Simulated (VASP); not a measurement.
# AlGa3As4 (Amm2) in VASP: settings compared, part 2 of 2

VASP 6.6.1. The steps go on from the part before.

### 3 Single point, PBE

This run uses another cell than the first one, of 23.65 Å³/atom.

Input file INCAR:

```
ALGO = Normal
EDIFF = 1E-6
ENCUT = 500
GGA = PE
GGA_COMPAT = False
ISIF = 2
ISMEAR = -1
LASPH = True
LCHARG = False
LREAL = False
LWAVE = False
NBANDS = 41
NELM = 120
PREC = Accurate
SIGMA = 0.02
```

Input file KPOINTS:

```
k-points
0
Gamma
  6 4 4
```

Input file POSCAR:

```
AlGa3As4
1.0
    4.0630118062      0.0000000000      0.0000000000
    0.0000000000      4.0604943853      5.7335931370
    0.0000000000     -4.0604943853      5.7335931370
Al Ga As
1 3 4
Direct
    0.0000000000      0.0003435436      0.0003435436
    0.5000000000      0.0003020123      0.4997161236
    0.5000000000      0.4997161236      0.0003020123
    0.0000000000      0.4997469472      0.4997469472
    0.5000000000      0.1242446099      0.1242446099
    0.0000000000      0.1245820997      0.6261231746
    0.0000000000      0.6261231746      0.1245820997
    0.5000000000      0.6249414891      0.6249414891
```

Potentials or basis: VASP PAW PBE potentials, release 64 (Al, Ga_d, As).

Run with:

```bash
> cat potpaw_PBE.64/Al/POTCAR potpaw_PBE.64/Ga_d/POTCAR potpaw_PBE.64/As/POTCAR > POTCAR
> mpirun -np 1 vasp_std > vasp.out
```

OUTCAR:

```text
EDIFF = 1E-6
   ENCUT = 500
   GGA = PE
   ISIF = 2
   ISMEAR = -1
   LASPH = True
   LREAL = False
   NELM = 120
   PREC = Accurate

 ion  position               nearest neighbor table
   1  0.000  0.000  0.000-   5 2.48   5 2.48   7 2.48   6 2.48
   2  0.500  0.000  0.500-   8 2.49   5 2.49   6 2.49   6 2.49
   3  0.500  0.500  0.000-   8 2.49   5 2.49   7 2.49   7 2.49
   4  0.000  0.500  0.500-   6 2.49   7 2.49   8 2.49   8 2.49
   5  0.500  0.124  0.124-   1 2.48   1 2.48   3 2.49   2 2.49
   6  0.000  0.125  0.626-   1 2.48   4 2.49   2 2.49   2 2.49
   7  0.000  0.626  0.125-   1 2.48   4 2.49   3 2.49   3 2.49
   8  0.500  0.625  0.625-   4 2.49   4 2.49   2 2.49   3 2.49

  LATTYP: Found a base centered orthorhombic cell.
 ALAT       =     8.1209887706
 B/A-ratio  =     1.4120431142
 C/A-ratio  =     0.5003099895

  Lattice vectors:

 A1 = (   0.0000000000,   4.0604943853,  -5.7335931370)
 A2 = (   0.0000000000,   4.0604943853,   5.7335931370)
 A3 = (   4.0630118062,   0.0000000000,   0.0000000000)

Analysis of symmetry for initial positions (statically):
=====================================================================
 Subroutine PRICEL returns:
 Original cell was already a primitive cell.

 Routine SETGRP: Setting up the symmetry group for a
 base centered orthorhombic supercell.

 Subroutine GETGRP returns: Found  4 space group operations
 (whereof  4 operations were pure point group operations)
 out of a pool of  8 trial point group operations.

The static configuration has the point symmetry C_2v.

Analysis of symmetry for dynamics (positions and initial velocities):
=====================================================================
 Subroutine PRICEL returns:
 Original cell was already a primitive cell.

 Routine SETGRP: Setting up the symmetry group for a
 base centered orthorhombic supercell.

 Subroutine GETGRP returns: Found  4 space group operations
 (whereof  4 operations were pure point group operations)
 out of a pool of  8 trial point group operations.

The dynamic configuration has the point symmetry C_2v.

 Subroutine INISYM returns: Found  4 space group operations
 (whereof  4 operations are pure point group operations),
 and found     1 'primitive' translations

----------------------------------------------------------------------------------------

                                     Primitive cell

  volume of cell :     189.1838

  direct lattice vectors                    reciprocal lattice vectors
     4.063011806  0.000000000  0.000000000     0.246122839  0.000000000  0.000000000
     0.000000000  4.060494385  5.733593137     0.000000000  0.123137715  0.087205351
     0.000000000 -4.060494385  5.733593137     0.000000000 -0.123137715  0.087205351

  length of vectors
     4.063011806  7.025788562  7.025788562     0.246122839  0.150889595  0.150889595

  position of ions in fractional coordinates (direct lattice)
     0.000000000  0.000343544  0.000343544
     0.500000000  0.000302012  0.499716124
     0.500000000  0.499716124  0.000302012
     0.000000000  0.499746947  0.499746947
     0.500000000  0.124244610  0.124244610
     0.000000000  0.124582100  0.626123175
[... 45 lines left out ...]
  0.500000  0.000000  0.000000      1.000000
  0.000000  0.250000  0.000000      4.000000
  0.166667  0.250000  0.000000      8.000000
[... 16 lines left out ...]
  0.333333 -0.250000  0.250000      4.000000
  0.500000 -0.250000  0.250000      2.000000
 [... further k-points ...]
   k-points           NKPTS =     28   k-points in BZ     NKDIM =     28   number of bands    NBANDS=     41
   number of dos      NEDOS =    301   number of ions     NIONS =      8
   total plane-waves  NPLWV =  87480
   dimension x,y,z NGX =    30 NGY =   54 NGZ =   54
   dimension x,y,z NGXF=    60 NGYF=  108 NGZF=  108
   ions per type =               1   3   4
   NGX,Y,Z   is equivalent  to a cutoff of  12.28, 12.78, 12.78 a.u.
   NGXF,Y,Z  is equivalent  to a cutoff of  24.55, 25.56, 25.56 a.u.
 SYSTEM =  unknown system
   PREC   = accura    normal or accurate (medium, high low for compatibility)
   ISTART =      0    job   : 0-new  1-cont  2-samecut
   ICHARG =      2    charge: 1-file 2-atom 10-const
   ISPIN  =      1    spin polarized calculation?
   LNONCOLLINEAR =      F non collinear calculations
   LSORBIT =      F    spin-orbit coupling
   LASPH  =      T    aspherical Exc in radial PAW
   ENCUT  =  500.0 eV  36.75 Ry    6.06 a.u.   7.41 12.81 12.81*2*pi/ulx,y,z
   NELM   =    120;   NELMIN=  2; NELMDL= -5     # of ELM steps
   EDIFF  = 0.1E-05   stopping-criterion for ELM
   LREAL  =      F    real-space projection
   EDIFFG = 0.1E-04   stopping-criterion for IOM
   NSW    =      0    number of steps for IOM
   IBRION =     -1    ionic relax: 0-MD 1-quasi-New 2-CG
   NFREE  =      0    steps in history (QN), initial steepest desc. (CG)
   ISIF   =      2    stress and relaxation
   ISYM   =      2    0-nonsym 1-usesym 2-fastsym
   POTIM  = 0.5000    time-step for ionic-motion
   TEBEG  =    0.0;   TEEND  =   0.0 temperature during run
   PSTRESS=    0.0 pullay stress
   NELECT =      62.0000    total number of electrons
   NUPDOWN=      -1.0000    fix difference up-down
   EMIN   =  10.00;   EMAX   =-10.00  energy-range for DOS
   EFERMI =   0.00;   METHOD = LEGACY
   ISMEAR =    -1;   SIGMA  =   0.02  broadening in eV -4-tet -1-fermi 0-gaus
   EFERMI_NEDOS =   21; number of points for ismear=-14 and -15
   IALGO  =     38    algorithm
   IMIX   =      4    mixing-type and parameters
     AMIX     =   0.40;   BMIX     =  1.00
     AMIX_MAG =   1.60;   BMIX_MAG =  1.00
  volume/ion in A,a.u.               =      23.65       159.58
  Fermi-wavevector in a.u.,A,eV,Ry     =   1.128697  2.132928 17.333242  1.273957
  Thomas-Fermi vector in A             =   2.265388
   LORBIT       =      0    0 simple, 1 ext, 2 COOP (PROOUT), +10 PAW based schemes
   GGA     = PE    functional components
   LHFCALC =     F    Hartree Fock is set to
   AEXX    =    0.0000 exact exchange contribution
   IVDW    =     0    specifies the selected vdW correction
   LEPSILON=     F    determine dielectric tensor
   LRPA    =     F    only Hartree local field effects (RPA)
 non-spin polarized calculation
  energy-cutoff  :      500.00
  volume of cell :      189.18
 maximum number of plane-waves:      4838
 NGX is ok and might be reduce to    30
   NGX = 15   NGY = 25   NGZ = 25

 number of electron      61.9999990 magnetization

 Free energy of the ion-electron system (eV)
  ---------------------------------------------------
  ext. energy  EPLUGINS =         0.00000000
  ---------------------------------------------------
  free energy    TOTEN  =       -34.17626476 eV

  energy without entropy =      -34.17626457  energy(sigma->0) =      -34.17626467

 E-fermi :   3.7546     XC(G=0):  -9.2569

 val. band max:        3.5193604593   @ k =   0.0000   0.0000   0.0000
 cond. band min:       3.9725435158   @ k =   0.0000   0.0000   0.0000
 fundamental gap:      0.4531830565
 Fermi energy:         3.7545702886

 k-point     1 :       0.0000    0.0000    0.0000
  band No.  band energies     occupation
      1     -11.1984      2.00000
      2     -11.1639      2.00000
      3     -11.1563      2.00000
      4     -11.1137      2.00000
      5     -11.1125      2.00000
      6     -11.1072      2.00000
[... 1045 lines left out ...]
     40       9.6208      0.00000
     41       9.7506      0.00000

 [... further k-points ...]

------------------------ aborting loop because EDIFF is reached ----------------------------------------

  FORCE on cell =-STRESS in cart. coord.  units (eV):
  Direction    XX          YY          ZZ          XY          YZ          ZX
  --------------------------------------------------------------------------------------
  -------------------------------------------------------------------------------------
  Total        0.1965424      0.1781794      0.1843665      0.0000000      0.0000000      0.0000000
  in kB        1.6644970      1.5089828      1.5613804      0.0000000      0.0000000      0.0000000
  external PRESSURE =       1.5782867 kB  Pullay stress =       0.0000000 kB

 VOLUME and BASIS-vectors are now :
 -----------------------------------------------------------------------------
  energy-cutoff  :      500.00
  volume of cell :      189.18
      direct lattice vectors                 reciprocal lattice vectors
     4.063011806  0.000000000  0.000000000     0.246122839  0.000000000  0.000000000
     0.000000000  4.060494385  5.733593137     0.000000000  0.123137715  0.087205351
     0.000000000 -4.060494385  5.733593137     0.000000000 -0.123137715  0.087205351

 POSITION                                       TOTAL-FORCE (eV/Angst)
 -----------------------------------------------------------------------------------
      0.00000      0.00000      0.00394         0.000000      0.000000      0.000363
      2.03151     -2.02787      2.86690         0.000000     -0.000529      0.000972
      2.03151      2.02787      2.86690         0.000000      0.000529      0.000972
      0.00000      0.00000      5.73069         0.000000      0.000000      0.001578
      2.03151      0.00000      1.42474         0.000000      0.000000     -0.004182
      0.00000     -2.03650      4.30424         0.000000     -0.002555      0.000543
      0.00000      2.03650      4.30424         0.000000      0.002555      0.000543
      2.03151      0.00000      7.16632         0.000000      0.000000     -0.000790
 -----------------------------------------------------------------------------------
    total drift:                                0.000000      0.000000     -0.000483

  FREE ENERGIE OF THE ION-ELECTRON SYSTEM (eV)
  ---------------------------------------------------
  free  energy   TOTEN  =       -34.1762647645 eV

  energy  without entropy=      -34.1762645726  energy(sigma->0) =      -34.17626467
```

Run time: 1.9 min. Hardware: 1 thread of AMD EPYC 9R45 (Zen 5), shared host; peak memory 0.34 GiB.

What came out:

```yaml
Free_energy: -34.1763 eV
Pressure: 0.2 GPa
Largest_force: 0.004 eV/Å
Band_gap_on_the_k_mesh: 0.45 eV
```

Forces in eV/Å, atoms in the order of the input:
```
Al   0.000  0.000  0.000
Ga   0.000 -0.001  0.001
Ga   0.000  0.001  0.001
Ga   0.000  0.000  0.002
As   0.000  0.000 -0.004
As   0.000 -0.003  0.001
As   0.000  0.003  0.001
As   0.000  0.000 -0.001
```

Levels at points of the mesh, in eV from the valence-band top:
```tsv
k point	band 28	band 29	band 30	band 31	band 32	band 33	band 34	band 35
(0.00, 0.00, 0.00)	-0.98	-0.01	-0.01	0.00	0.45	0.93	1.31	1.55
(0.50, 0.00, 0.00)	-3.02	-3.02	-1.10	-1.06	2.72	2.80	4.50	4.56
(0.00, 0.50, 0.00)	-0.67	-0.66	-0.53	-0.52	1.41	1.65	2.26	2.39
(0.50, 0.50, 0.00)	-1.87	-1.82	-1.80	-1.79	2.03	2.28	2.30	2.53
(0.00, 0.50, 0.50)	-1.47	-1.47	-1.10	-1.06	2.00	2.20	2.72	2.87
(0.50, 0.50, 0.50)	-1.04	-1.02	-0.98	-0.98	0.91	1.23	1.54	1.55
```

Caveat: semilocal functionals underestimate gaps, and a narrow one can read as zero. A k mesh can miss the band edges.

### 4 Single point, r2SCAN

Input file POSCAR:

```
AlGa3As4
1.0
    4.0123053743      0.0000000000      0.0000000000
    0.0000000000      4.0103010711      5.6646705986
    0.0000000000     -4.0103010711      5.6646705986
Al Ga As
1 3 4
Direct
    0.0000000000      0.0004024272      0.0004024272
    0.5000000000      0.0003885069      0.4996264072
    0.5000000000      0.4996264072      0.0003885069
    0.0000000000      0.4996897300      0.4996897300
    0.5000000000      0.1246902150      0.1246902150
    0.0000000000      0.1247619215      0.6254947796
    0.0000000000      0.6254947796      0.1247619215
    0.5000000000      0.6249460126      0.6249460126
```

Input file INCAR.step1:

```
SYSTEM = AlGa3As4
ALGO     = Normal         ! electronic algorithm
EDIFF    = 1E-5           ! SCF threshold, eV
ENCUT    = 550            ! plane-wave cutoff, eV
GGA      = PE             ! functional
GGA_COMPAT= .FALSE.      
ISMEAR   = -1             ! smearing method
LASPH    = .TRUE.         ! aspherical terms in the spheres
LCHARG   = .FALSE.        ! write CHGCAR
LREAL    = .FALSE.        ! projectors in reciprocal space
LWAVE    = .TRUE.         ! write WAVECAR
NBANDS   = 41             ! bands
NELM     = 120            ! most SCF steps
PREC     = Accurate       ! precision mode
SIGMA    = 0.02           ! smearing width, eV
```

Input file INCAR.step2:

```
SYSTEM = AlGa3As4
ALGO     = Normal         ! electronic algorithm
EDIFF    = 1E-6           ! SCF threshold, eV
ENCUT    = 550            ! plane-wave cutoff, eV
GGA_COMPAT= .FALSE.      
ISIF     = 2              ! what is computed and relaxed
ISMEAR   = -1             ! smearing method
ISTART   = 1            
LASPH    = .TRUE.         ! aspherical terms in the spheres
LCHARG   = .FALSE.        ! write CHGCAR
LMIXTAU  = .TRUE.       
LREAL    = .FALSE.        ! projectors in reciprocal space
LWAVE    = .FALSE.        ! write WAVECAR
METAGGA  = R2SCAN         ! meta-GGA
NBANDS   = 41             ! bands
NELM     = 120            ! most SCF steps
PREC     = Accurate       ! precision mode
SIGMA    = 0.02           ! smearing width, eV
```

Input file KPOINTS:

```
k-points
0
G
  6 4 4
  0 0 0
```

Run with:

```bash
> cat potpaw_PBE.64/Al/POTCAR potpaw_PBE.64/Ga_d/POTCAR potpaw_PBE.64/As/POTCAR > POTCAR
> cp INCAR.step1 INCAR
> mpirun -np 1 vasp_std > vasp.out
> cp INCAR.step2 INCAR
> mpirun -np 1 vasp_std > vasp.out
```

Run time: 8.5 min. Hardware: 1 thread of AMD EPYC 9R45 (Zen 5), shared host; peak memory 0.43 GiB.

Results (log left out):

- Free energy: -103.8274 eV
- Pressure: 0.1 GPa
- Largest force: 0.012 eV/Å
- Band gap on the k mesh: 1.16 eV

Forces on the atoms (eV/Å):
```
Al   0.000  0.000  0.000
Ga   0.000 -0.001 -0.002
Ga   0.000  0.001 -0.002
Ga   0.000  0.000 -0.004
As   0.000  0.000 -0.011
As   0.000 -0.008  0.009
As   0.000  0.008  0.009
As   0.000  0.000  0.002
```

Levels at points of the mesh, in eV from the valence-band top:
| k point | band 28 | band 29 | band 30 | band 31 | band 32 | band 33 | band 34 | band 35 |
| --- | --- | --- | --- | --- | --- | --- | --- | --- |
| (0.00, 0.00, 0.00) | -1.07 | -0.01 | -0.01 | 0.00 | 1.16 | 1.40 | 1.74 | 1.80 |
| (0.50, 0.00, 0.00) | -3.26 | -3.26 | -1.19 | -1.16 | 3.18 | 3.28 | 4.94 | 4.94 |
| (0.00, 0.50, 0.00) | -0.73 | -0.72 | -0.57 | -0.56 | 1.91 | 2.15 | 2.60 | 2.80 |
| (0.50, 0.50, 0.00) | -2.03 | -1.98 | -1.96 | -1.94 | 2.36 | 2.61 | 2.64 | 2.90 |
| (0.00, 0.50, 0.50) | -1.59 | -1.58 | -1.18 | -1.16 | 2.31 | 2.50 | 3.17 | 3.34 |
| (0.50, 0.50, 0.50) | -1.12 | -1.11 | -1.07 | -1.06 | 1.38 | 1.68 | 1.78 | 1.80 |

Caveat: the PAW data sets were made with another functional, which shifts forces and pressure a little. A k mesh can miss the band edges.

### 5 Overview

```csv
level,cell,cutoff (eV),gap on the mesh (eV),pressure (GPa),largest force (eV/Å)
PBE,"a = 4.012, b = 6.941, c = 6.941 Å, angles 70.6, 90.0, 90.0°, 8 atoms, atomic positions A",500,0.70,2.7,0.06
PBE,"a = 4.063, b = 7.026, c = 7.026 Å, angles 70.6, 90.0, 90.0°, 8 atoms, atomic positions B",500,0.45,0.2,-
r2SCAN,"a = 4.012, b = 6.941, c = 6.941 Å, angles 70.6, 90.0, 90.0°, 8 atoms, atomic positions A",550,1.16,0.1,0.01
```

Alike in all rows: task single point; potentials or basis VASP PAW PBE potentials, release 64 (Al, Ga_d, As); no spin polarisation; k mesh 6 × 4 × 4; smearing fermi-dirac 0.02 eV.

Caveats: semilocal functionals underestimate gaps, and a narrow one can read as zero (at least some runs); the PAW data sets were made with another functional, which shifts forces and pressure a little (at least some runs).

Total energies depend on the potentials used, so only differences within one code and one set of settings carry meaning.
